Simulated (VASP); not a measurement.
Here is a VASP 6.6.1 calculation.

INCAR

```
ALGO = Normal
EDIFF = 1E-7
ENCUT = 520
GGA = PE
ISIF = 2
ISMEAR = 0
IVDW = 12
LASPH = T
LCHARG = T
LELF = T
LREAL = F
LVHAR = T
LWAVE = F
NBANDS = 11
NELM = 60
PREC = Accurate
SIGMA = 0.15
```

KPOINTS

```
k-points
0
Gamma
  21 21 12
```

POSCAR

```
C
1.0
    2.4442033754      0.0000000000      0.0000000000
   -1.2221016877      2.1167422151      0.0000000000
    0.0000000000      0.0000000000      3.5423224241
C
2
Direct
    0.3192782444      0.6385564889      0.0000000000
    0.6807217556      0.3614435111      0.0000000000
```

Potentials or basis: VASP PAW PBE potentials, release 64 (C).

Run with:

```bash
$ cat potpaw_PBE.64/C/POTCAR > POTCAR
$ mpirun -np 1 vasp_std > vasp.out
```

**Question.** Predict the largest force.

**Answer.** 5.784 eV/Å.

**Question.** Estimate the band gap on the k mesh.

**Answer.** Zero (bands 4 and 5 overlap by 0.41 eV).

**Question.** What does it give for the dispersion energy per atom?

**Answer.** -0.147 eV.

**Question.** What does it give for the pressure?

**Answer.** 13.2 GPa.

Forces in eV/Å, atoms in the order of the input:
```
C    0.000  5.784  0.000
C    0.000 -5.784  0.000
```

Caveat: the cell differs from its parent crystal (atoms displaced along a vibrational mode, the cell strained); the stress differs along the axes, from -0 to 33 GPa; forces of over 1 eV/Å act on the atoms, so gaps and moduli don't describe the material at rest.

Run time: the PBE+D3(BJ) single point behind this (2 atoms in its input) took 73 s of wall time on one MPI rank of Intel Xeon Platinum 8559C (Emerald Rapids). The host was shared with other jobs, which can slow a run.
